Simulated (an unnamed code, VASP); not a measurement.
# One calculation of BP, two programs

Contents of POSCAR:

```
BP
1.0
   -0.0529273656      2.2834377734      2.2834377734
    2.2834377734     -0.0529273656      2.2834377734
    2.2834377734      2.2834377734     -0.0529273656
B P
1 1
Direct
   -0.0007681700     -0.0007681700     -0.0007681700
    0.2507681700      0.2507681700      0.2507681700
```

Contents of INCAR.step1:

```
SYSTEM = BP
ALGO = Normal
EDIFF = 1E-4
ENCUT = 520
GGA = PE
ISMEAR = 0
LASPH = .TRUE.
LCHARG = .FALSE.
LREAL = .FALSE.
LWAVE = .TRUE.
NBANDS = 11
NELM = 100
PREC = Accurate
SIGMA = 0.01
```

The input INCAR.step2:

```
SYSTEM = BP
ALGO = Normal
EDIFF = 1E-6
ENCUT = 520
ISIF = 2
ISMEAR = 0
ISTART = 1
LASPH = .TRUE.
LCHARG = .TRUE.
LELF = .TRUE.
LMIXTAU = .TRUE.
LREAL = .FALSE.
LVHAR = .TRUE.
LWAVE = .FALSE.
METAGGA = R2SCAN
NBANDS = 11
NELM = 100
PREC = Accurate
SIGMA = 0.01
```

Contents of KPOINTS:

```
k-points
0
G
  10 10 10
  0 0 0
```

Input for the unnamed code:

```yaml
crystal:
  lattice:
    - [-0.0529273656, 2.2834377734, 2.2834377734]
    - [2.2834377734, -0.0529273656, 2.2834377734]
    - [2.2834377734, 2.2834377734, -0.0529273656]
  atoms:
    - { symbol: B, position: [-0.00076817, -0.00076817, -0.00076817] }
    - { symbol: P, position: [0.25076817, 0.25076817, 0.25076817] }
kpoints:
  mp_grid: { grid: [10, 10, 10] }
  band_path:
    path:
      - [0.0, 0.0, 0.0]
      - [-0.5, -0.5, 0.0]
      - [-0.375, -0.375, 0.25]
      - [-0.375, 0.0, 0.375]
      - [0.0, 0.0, 0.5]
      - [-0.5, -0.25, 0.25]
      - [0.001302, 0.423177, 0.423177]
    npoints: 1
hamiltonian:
  xc: r2scan
scf:
  occupations: { method: fixed }
  n_extra_bands: 4
output:
  forces: true
  stress: true
  eigenvalues: true
```

Change from the starting cell: epitaxial_111 strain +3.0%.

Alike in both runs: task single point; functional r2SCAN; k mesh 10 × 10 × 10; no spin polarisation.

|  | VASP | unnamed code |
| --- | --- | --- |
| version | VASP 6.6.1 | unnamed code |
| potentials or method | VASP PAW PBE potentials, release 64 (B, P) | plane waves, PAW |
| plane-wave cutoff (eV) | 520 | 500 |
| occupations | gaussian, width 0.01 eV | fixed |
| valence electrons in the cell | 8 | 8 |

```csv
,VASP,unnamed code,unnamed code less VASP
gap on the k mesh at the Fermi level (eV),1.34,1.31,-0.027
pressure (GPa),-8.6,-8.1,+0.46
"traceless stress, the component that is largest in VASP (GPa)",4.09,4.08,-0.006
```

VASP's potentials were made for PBE, not for r2SCAN.

Time and hardware:

- unnamed code: 2.9 s of wall time on 2 threads of an AMD EPYC 7R13 (Zen 3), started by `dft run input.yaml --threads 2 --pin off --max-ram 29491MiB --backend cpu --events-out ev --progress --plain --runs-dir out`.

Each time is that of a single run on a shared host, so it is rough. A time includes anything else that the run computed. The unnamed code was a development build. These times show the scale of the cost.
